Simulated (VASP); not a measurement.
Write the native input for VASP 6.6.1 that does the following.

* Task: single point
* Functional: LDA
* Potentials or basis: VASP PAW LDA potentials, release 64 (Hg)
* Cutoff: 500 eV
* k mesh: 6 × 6 × 9
* Occupations: fermi-dirac, width 0.15 eV
* Spin: no spin polarisation
* Dipole correction: no
* Further INCAR settings: ALGO = Normal; EDIFF = 1e-06; NBANDS = 25

The structure of Hg lies in POSCAR:

```
Hg
1.0
    5.4667000000      0.0000000000      0.0000000000
   -2.7333500000      4.7343000000      0.0000000000
    0.0000000000      0.0000000000      3.1852200000
Hg
3
Direct
    0.3333333333      0.6666666667      0.5000000000
    0.6666666667      0.3333333333      0.5000000000
    0.0000000000      0.0000000000      0.0000000000
```

The input as run:

INCAR

```
PREC     = Accurate       # precision mode
ENCUT    = 500            # plane-wave cutoff, eV
EDIFF    = 1E-6           # SCF threshold, eV
ISMEAR   = -1             # smearing method
SIGMA    = 0.15           # smearing width, eV
LREAL    = F              # projectors in reciprocal space
LASPH    = T              # aspherical terms in the spheres
NELM     = 120            # most SCF steps
ALGO     = Normal         # electronic algorithm
ISIF     = 2              # what is computed and relaxed
LWAVE    = F              # write WAVECAR
LCHARG   = F              # write CHGCAR
NBANDS   = 25             # bands
GGA_COMPAT= F
```

KPOINTS

```
regular mesh
0
Gamma
  6 6 9
```

Potentials or basis: VASP PAW LDA potentials, release 64 (Hg).

The run is started by

```console
$ cat potpaw_LDA.64/Hg/POTCAR > POTCAR
$ mpirun -np 1 vasp_std > vasp.out
```

Results of the run:

```
Pressure               : -4.6 GPa
Band gap on the k mesh : zero (bands 18 and 19 overlap by 2.55 eV)
```

Caveat: the cell stands under tension; spin-orbit coupling is left out, which moves the levels of the heavy elements.

Wall time 40 s on 1 thread of Intel(R) Xeon(R) Processor (Emerald Rapids), on a shared host, peak memory 0.19 GiB.
